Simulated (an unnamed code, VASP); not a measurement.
# Li2O in VASP and in the unnamed code

INCAR

```
  PREC = Accurate
  ENCUT = 750
  EDIFF = 1E-6
  ISMEAR = -1
  SIGMA = 0.05
  LREAL = False
  LASPH = True
  NELM = 120
  ALGO = Normal
  ISIF = 2
  LWAVE = False
  LCHARG = True
  GGA = RP
  LELF = True
  LVHAR = True
  NBANDS = 13
  GGA_COMPAT = False
```

File KPOINTS:

```
regular mesh
0
Gamma
  6 6 6
```

POSCAR

```
Li2O
1.0
    0.0000000000      2.3268543819      2.3268543819
    2.3268543819      0.0000000000      2.3268543819
    2.3268543819      2.3268543819      0.0000000000
O Li
1 2
Direct
    0.0000000000      0.0000000000      0.0000000000
    0.2500000000      0.2500000000      0.2500000000
    0.7500000000      0.7500000000      0.7500000000
```

The input input.yaml:

```yaml
crystal:
  lattice:
    - [0.0, 2.3268543819, 2.3268543819]
    - [2.3268543819, 0.0, 2.3268543819]
    - [2.3268543819, 2.3268543819, 0.0]
  atoms:
    - { symbol: O, position: [0.0, 0.0, 0.0] }
    - { symbol: Li, position: [0.25, 0.25, 0.25] }
    - { symbol: Li, position: [0.75, 0.75, 0.75] }
hamiltonian:
  xc: rpbe
  pseudopotentials: { kind: paw }
kpoints:
  mp_grid: { grid: [6, 6, 6] }
  band_path:
    path:
      - [[0.0, 0.0, 0.0], [0.5, 0.0, 0.5], [0.5, 0.25, 0.75], [0.375, 0.375, 0.75], [0.0, 0.0, 0.0], [0.5, 0.5, 0.5], [0.625, 0.25, 0.625], [0.5, 0.25, 0.75], [0.5, 0.5, 0.5], [0.375, 0.375, 0.75]]
      - [[0.625, 0.25, 0.625], [0.5, 0.0, 0.5]]
    npoints: 14
scf:
  occupations: { method: fermi_dirac, width: 0.05 }
  n_extra_bands: 7
output:
  forces: true
  stress: true
  eigenvalues: true
  fatbands: false
```

Alike in both runs: functional RPBE; k mesh 6 × 6 × 6; occupations fermi-dirac, width 0.05 eV; no spin polarisation.

```csv
,VASP,unnamed code
version,VASP 6.6.1,unnamed code
potentials or method,"VASP PAW PBE potentials, release 64 (O, Li_sv)",unnamed-code PAW
plane-wave cutoff (eV),750,420
valence electrons in the cell,12,12
task,single point,band structure
```

|  | VASP | unnamed code | unnamed code less VASP |
| --- | --- | --- | --- |
| gap on the k mesh at the Fermi level (eV) | 5.07 | 5.09 | +0.020 |
| least direct gap on the mesh (eV) | 5.21 | 5.20 | -0.008 |
| pressure (GPa) | 1.6 | 2.1 | +0.57 |

VASP's potentials were made for PBE, not for RPBE. The functional is the same, so the differences come from potentials, cutoffs and numerics.

Cost of the runs:

- unnamed code: 0.69 s of wall time on 2 threads of an Intel Xeon 6975P-C (Granite Rapids), started by `dft run input.yaml --threads 2 --pin off --max-ram 5632MiB --backend cpu --events-out ev --progress --plain --runs-dir out`.

Each time is that of a single run on a shared host, so it is rough. A time includes anything else that the run computed. The unnamed code was a development build. These times show the scale of the cost.
